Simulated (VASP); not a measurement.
Here is a VASP 6.6.1 calculation.

INCAR

```
SYSTEM = Ti
  ALGO = Normal
  EDIFF = 1E-6
  ENCUT = 500
  GGA = CA
  GGA_COMPAT = .FALSE.
  ISIF = 2
  ISMEAR = 0
  LASPH = .TRUE.
  LCHARG = .FALSE.
  LREAL = .FALSE.
  LWAVE = .FALSE.
  NBANDS = 45
  NELM = 120
  PREC = Accurate
  SIGMA = 0.15
```

File KPOINTS:

```
k-points
0
G
  15 15 4
  0 0 0
```

POSCAR

```
Ti
1.0
   -2.0005327140     -2.0005327140      0.0000000000
    2.0005327140     -2.0005327140      0.0000000000
    0.0000000000      0.0000000000     11.7531962838
Ti
6
Direct
    0.0000000000      0.0000000000      0.9361478876
    0.5000000000      0.5000000000      0.0850888796
    0.0000000000      0.0000000000      0.2553006812
    0.5000000000      0.5000000000      0.4255124828
    0.0000000000      0.0000000000      0.5957242844
    0.5000000000      0.5000000000      0.7659360860
```

Potentials or basis: VASP PAW LDA potentials, release 64 (Ti_sv).

Launch:

```bash
$ cat potpaw_LDA.64/Ti_sv/POTCAR > POTCAR
$ mpirun -np 1 vasp_std > vasp.out
```

Estimate the band gap on the k mesh.

zero (bands 36 and 37 overlap by 1.39 eV).

Estimate the largest force.

1.062 eV/Å.

What does it give for the pressure?

3.0 GPa.

Stress tensor (GPa, compression positive):
```
2.79 0.00 0.00
0.00 2.79 0.00
0.00 0.00 3.40
```

Caveat: forces of over 1 eV/Å act on the atoms, so gaps and moduli don't describe the material at rest.

Cost: the LDA single point behind this (6 atoms in its input) took 10 min of wall time on one MPI rank of virtual AMD Turin. The host was shared, so the time is rough.
